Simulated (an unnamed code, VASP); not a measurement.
One calculation of Mn, two programs

```
Mn
1.0
    -1.43214    1.43214    1.43214
     1.43214   -1.43214    1.43214
     1.43214    1.43214   -1.43214
Mn
1
Direct
  0.00000 0.00000 0.00000
```

Alike in both runs: task relaxation of cell and atoms; functional PBE; k mesh 15 × 15 × 15; occupations fermi-dirac, width 0.05 eV; collinear spin.

|  | VASP | unnamed code |
| --- | --- | --- |
| version | VASP 6.6.1 | unnamed code |
| potentials or method | VASP PAW PBE potentials, release 64 (Mn_pv) | plane waves (420 eV) with PAW, scalar-relativistic |
| plane-wave cutoff (eV) | 600 | 420 |
| valence electrons in the cell | 13 | 15 |

The unnamed code gave:

| Property | Result |
| --- | --- |
| net moment per atom (μB) | 0.81 |
| size of the moment on the site where the two differ most (μB) | 0.80 |
| relaxed volume (Å³/atom) | 10.92 |
| relaxed length of the cell vector where the two differ most in proportion (Å) | 2.421 |

Which values does VASP return?

net moment per atom (μB): 0.81; size of the moment on the site where the two differ most (μB): 0.81; relaxed volume (Å³/atom): 10.91; relaxed length of the cell vector where the two differ most in proportion (Å): 2.420.

Site moments also hang on the region over which each program counts them. VASP's potentials hold 13 valence electrons a cell and the unnamed code's 15, so a difference there can come from the potentials and not from the codes.

How long it took:

- unnamed code: 27 s of wall time on 1 thread of an Intel Xeon Platinum 8259CL (Skylake/Cascade Lake), started by `dft run input.yaml --threads 1 --pin off --max-ram 3584MiB --backend cpu --events-out ev --progress --plain --runs-dir out`.

Each run was timed once on a host shared with other jobs, which can slow it. The unnamed code's time covers its whole relaxation, of 5 steps. The unnamed code was a development build.
